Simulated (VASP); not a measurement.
CsRb, 2 atoms in the cell. The structure is orthorhombic, space group Cmmm (No. 65). Conventional cell: a = 6.076 Å, b = 8.506 Å, c = 8.138 Å, α = 90.00°, β = 90.00°, γ = 90.00°.  This cell differs from its parent crystal: strain +0.000 along x and y, -0.030 along z.

```yaml
Program: VASP 6.6.1
Task: single point
Functional: LDA
Potentials_or_basis: VASP PAW LDA potentials, release 64 (Cs_sv, Rb_sv)
Cutoff: 520 eV
k_mesh: 10 × 10 × 6
Occupations: gaussian, width 0.15 eV
Spin: no spin polarisation
Dipole_correction: no
Further_INCAR_settings: ALGO = Fast; EDIFF = 1e-06; NBANDS = 16
```

Potentials or basis: VASP PAW LDA potentials, release 64 (Cs_sv, Rb_sv).

Launch:

```bash
$ cat potpaw_LDA.64/Cs_sv/POTCAR potpaw_LDA.64/Rb_sv/POTCAR > POTCAR
$ mpirun -np 1 vasp_std > vasp.out
```

Hardware: 1 thread of Intel(R) Xeon(R) 6975P-C (Granite Rapids), on a shared host.

Task: How long does it take, and how much memory?

Result: Wall time 2.5 min on 1 thread of Intel(R) Xeon(R) 6975P-C (Granite Rapids) (shared host), peak memory 0.54 GiB. Counts: scf iterations 12, k points 124.
